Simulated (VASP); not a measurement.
The system is TiRh.

```
Ti Rh
1.0
     3.11520    0.00000    0.00000
     0.00000    3.11520    0.00000
     0.00000    0.00000    3.11520
Ti Rh
1 1
Direct
  0.50000 0.50000 0.50000
  0.00000 0.00000 0.00000
```

Base run:

```yaml
Program: VASP 6.6.1
Functional: LDA
Potentials_or_basis: VASP PAW LDA potentials, release 64 (Ti_sv, Rh_pv)
Cutoff: 500 eV
k_mesh: 9 × 9 × 9
Occupations: fermi-dirac, width 0.05 eV
Spin: no spin polarisation
```

Its results: band gap on the k mesh zero (an odd number of electrons rules out a gap without spin polarisation); pressure -12.7 GPa.

Question: The run is repeated on the same cell with these changes: functional from LDA to BLYP; potentials or basis from VASP PAW LDA potentials, release 64 (Ti_sv, Rh_pv) to VASP PAW PBE potentials, release 64 (Ti_sv, Rh_pv). What comes out?

Answer: Band gap on the k mesh zero (an odd number of electrons rules out a gap without spin polarisation); pressure 6.6 GPa.

Caveats: the cell stands under tension (at least some runs); the cell stands under pressure (at least some runs); the PAW data sets were made with another functional, which shifts forces and pressure a little (at least some runs).

Wall time of the runs with 2 atoms in the input: BLYP single point, 11 s; LDA single point, 13 s. They ran on one MPI rank of Intel Xeon 8481C. Launch command: `mpirun -np 1 vasp_std > vasp.out`. The times give a sense of scale, and aren't a controlled comparison. The hosts were shared with other jobs, which can slow a run.
